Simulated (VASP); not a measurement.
The system is AlN.

```xyz
4
Lattice="3.1286 0.0000 0.0000 -1.5643 2.7094 0.0000 0.0000 0.0000 5.0170" Properties=species:S:1:pos:R:3 pbc="T T T"
Al    1.5643    0.9031    2.5049
Al    0.0000    1.8063    5.0134
N     1.5643    0.9031    4.4185
N     0.0000    1.8063    1.9100
```

- Program: VASP 6.6.1
- Task: relaxation of cell and atoms
- Functional: r2SCAN
- Potentials or basis: VASP PAW PBE potentials, release 64 (Al, N)
- Cutoff: 600 eV
- k mesh: 12 × 12 × 6
- Occupations: gaussian, width 0.02 eV
- Spin: no spin polarisation

At the start: pressure -4.7 GPa; volume 10.63 Å³/atom.

Question: Where does the relaxation end?

Answer: Over 7 steps the energy falls by 3.6 meV/atom and the volume is 10.39 Å³/atom (-2.3 %); space group P6_3mc (No. 186, to 0.1 Å) before and after.

The path:
```csv
step,energy change (eV),largest force (eV/Å),pressure (GPa),volume (Å³)
1,0.0000,0.0025,-4.71,42.53
2,-0.0001,0.0119,4.97,40.63
3,-0.0145,0.0049,-0.07,41.57
4,-0.0145,0.0051,0.02,41.55
5,-0.0145,0.0081,0.03,41.55
6,-0.0145,0.0089,0.03,41.55
7,-0.0145,0.0041,-0.02,41.55
```

Final structure:
```
CELL_PARAMETERS angstrom
3.10535 0.00000 0.00000
-1.55268 2.68931 0.00000
0.00000 0.00000 4.97578
ATOMIC_POSITIONS crystal
Al 0.66667 0.33333 0.49914
Al 0.33333 0.66667 0.99914
N 0.66667 0.33333 0.88086
N 0.33333 0.66667 0.38086
```

Caveat: the PAW data sets were made with another functional, which shifts forces and pressure a little.

A run of the r2SCAN cell relaxation behind this (4 atoms in its input) took 5.9 min of wall time on one MPI rank of Intel Xeon 6975P-C (Granite Rapids). Launch command: `mpirun -np 1 vasp_std > vasp.out`. The host was shared with other jobs.
